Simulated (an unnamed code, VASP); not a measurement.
**Si12CO in VASP and in the unnamed code**

```
Si C O
1.0
     7.73507    0.00000    0.00000
     0.00000    5.46952    0.00000
     0.00000    0.00000   21.72384
Si C O
12 1 1
Cartesian
  1.9338 0.0000 4.0000
  5.8013 0.0000 4.0000
  0.0000 1.3674 4.0000
  3.8675 1.3674 4.0000
  0.0000 2.7481 5.8880
  3.8675 2.7481 5.8880
  1.9338 4.0888 5.8880
  5.8013 4.0888 5.8880
  1.9338 0.0539 7.7238
  5.8013 0.0539 7.7238
  0.0000 1.3134 7.7238
  3.8675 1.3134 7.7238
  0.0000 0.0539 9.1738
  -0.4854 1.1075 9.1738
```

Alike in both runs: task single point; functional PBE; k mesh 4 × 5 × 1; occupations gaussian, width 0.05 eV; no spin polarisation.

|  | VASP | unnamed code |
| --- | --- | --- |
| version | VASP 6.6.1 | unnamed code |
| potentials or method | VASP PAW PBE potentials, release 64 (Si, C, O) | scalar-relativistic, plane waves, PAW |
| plane-wave cutoff (eV) | 520 | 420 |
| valence electrons in the cell | 58 | 58 |

```tsv
	VASP	unnamed code	unnamed code less VASP
gap on the k mesh at the Fermi level (eV)	none	none	-
rms of the force components (eV/Å)	3.482	3.334	-0.1476
```

Atom by atom the forces differ by 0.183 eV/Å (rms over components). A gap of «none» marks a metal or a gap that the smearing closes.

Noted on VASP's run: the standard files for N, O and F lose accuracy on very short bonds.

Run times:

- unnamed code: 19 s of wall time on 1 thread of an AMD EPYC 9R45 (Zen 5), started by `dft run input.yaml --threads 1 --pin off --max-ram 3072MiB --backend cpu --events-out ev --progress --plain --runs-dir out`.

Each run was timed once on a shared host, so it is rough. A run may also have computed things that aren't shown. The unnamed code was a development build.
